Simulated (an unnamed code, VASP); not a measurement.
## Two plane-wave programs on Li2O

```
Li O
1.0
     0.00000    2.28426    2.28426
     2.28426    0.00000    2.28426
     2.28426    2.28426    0.00000
Li O
2 1
Cartesian
  1.0232 1.1421 1.1421
  3.3074 3.4264 3.4264
  0.1032 0.0000 0.0000
```

Change from the starting cell: mode 4 frozen in at -0.117 Å, equal normal strain along x, y and z +0.0167.

Alike in both runs: task single point; functional LDA; k mesh 10 × 10 × 10; occupations gaussian, width 0.05 eV; no spin polarisation.

|  | VASP | unnamed code |
| --- | --- | --- |
| version | VASP 6.6.1 | unnamed code |
| potentials or method | VASP PAW LDA potentials, release 64 (Li_sv, O), cutoff 750 eV | scalar-relativistic, plane waves, PAW |
| valence electrons in the cell | 12 | 12 |

|  | VASP | unnamed code | unnamed code less VASP |
| --- | --- | --- | --- |
| gap on the k mesh at the Fermi level (eV) | 4.72 | 4.73 | +0.008 |
| least direct gap on the mesh (eV) | 5.36 | 5.36 | -0.004 |
| pressure (GPa) | -1.8 | -1.5 | +0.31 |
| traceless stress, the component that is largest in VASP (GPa) | -1.47 | -1.43 | +0.039 |
| rms of the force components (eV/Å) | 0.467 | 0.462 | -0.0048 |

LDA's correlation is that of Perdew and Zunger in VASP and of Perdew and Wang (1992) in the unnamed code. Atom by atom the forces differ by 0.005 eV/Å (rms over components).

Time and hardware:

- unnamed code: 4.7 s of wall time on 1 thread of an Arm Neoverse N1, started by `dft run input.yaml --threads 1 --pin off --max-ram 2048MiB --backend cpu --events-out ev --progress --plain --runs-dir out`.

Each run was timed once on a host shared with other jobs, which can slow it. A time includes anything else that the run computed. The unnamed code was a development build. These times show the scale of the cost.
